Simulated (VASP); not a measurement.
Runs of VASP 6.6.1 on ZrGe. The structure is that of space group Fm-3m (No. 225), or close to it. The cells are those of the table. 

```tsv
cell	k mesh	smearing	gap on the mesh (eV)	pressure (GPa)
a = 3.671 Å, angles 60.0°, 2 atoms	14 × 14 × 14	fermi-dirac 0.15 eV	none	(b)
a = 3.898 Å, angles 60.0°, 2 atoms	14 × 14 × 14	fermi-dirac 0.15 eV	none	-5.7
a = 3.898 Å, angles 60.0°, 2 atoms	14 × 14 × 14	gaussian 0.15 eV	none	-5.8
a = 3.825 Å, angles 60.0°, 2 atoms	6 × 6 × 6	gaussian 0.05 eV	none	(a)
a = 3.836 Å, angles 60.0°, 2 atoms	6 × 6 × 6	gaussian 0.05 eV	none	-0.8
```

Alike in all rows: task single point; level PBEsol; potentials or basis VASP PAW PBE potentials, release 64 (Zr_sv, Ge_d); no spin polarisation; cutoff (eV) 500.

Question: Estimate the missing entries.

Answer: (a) 0.1; (b) 19.5.

Caveats: the PAW data sets were made with another functional, which shifts forces and pressure a little; the cell stands under tension (at least some runs); the cell stands under pressure (at least some runs).

A k mesh can miss the band edges, and the runs leave out spin-orbit coupling on Ge, Zr.

A gap of «none» marks levels without a gap at the run's occupations.

Cost: 5 timed runs behind this (PBEsol single point; inputs of 2 atoms) took 5.8 to 70 s of wall time each (median 54 s), on one MPI rank of AMD EPYC (Zen 4) or Intel Xeon 8481C. Launch command: `mpirun -np 1 vasp_std > vasp.out`. The hosts were shared with other jobs, which can slow a run.
